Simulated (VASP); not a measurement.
Be2CCl (a cell with a defect), 4 atoms in the cell. The cell holds a defect, 4 atoms: a = 3.841 Å, b = 3.909 Å, c = 3.923 Å, α = 59.57°, β = 58.63°, γ = 58.77°. 

- Program: VASP 6.6.1
- Task: single point
- Functional: r2SCAN
- Potentials or basis: VASP PAW PBE potentials, release 64 (Be, C, Cl)
- Cutoff: 580 eV
- k mesh: 6 × 6 × 6, shifted
- Occupations: fermi-dirac, width 0.058 eV
- Spin: no spin polarisation
- Dipole correction: no
- Further INCAR settings: ALGO = Normal; EDIFF = 1e-06; NBANDS = 16

Potentials or basis: VASP PAW PBE potentials, release 64 (Be, C, Cl).

Launch:

```bash
$ cat potpaw_PBE.64/Be/POTCAR potpaw_PBE.64/C/POTCAR potpaw_PBE.64/Cl/POTCAR > POTCAR
$ cp INCAR.step1 INCAR
$ mpirun -np 1 vasp_std > vasp.out
$ cp INCAR.step2 INCAR
$ mpirun -np 1 vasp_std > vasp.out
```

Hardware: 1 thread of AMD EPYC 7571 (shared host).

Question: Estimate the wall time of this run.

Answer: Run time: 9.7 min on 1 thread of AMD EPYC 7571 (shared host), peak memory 0.2 GiB. Counts: k points 108.
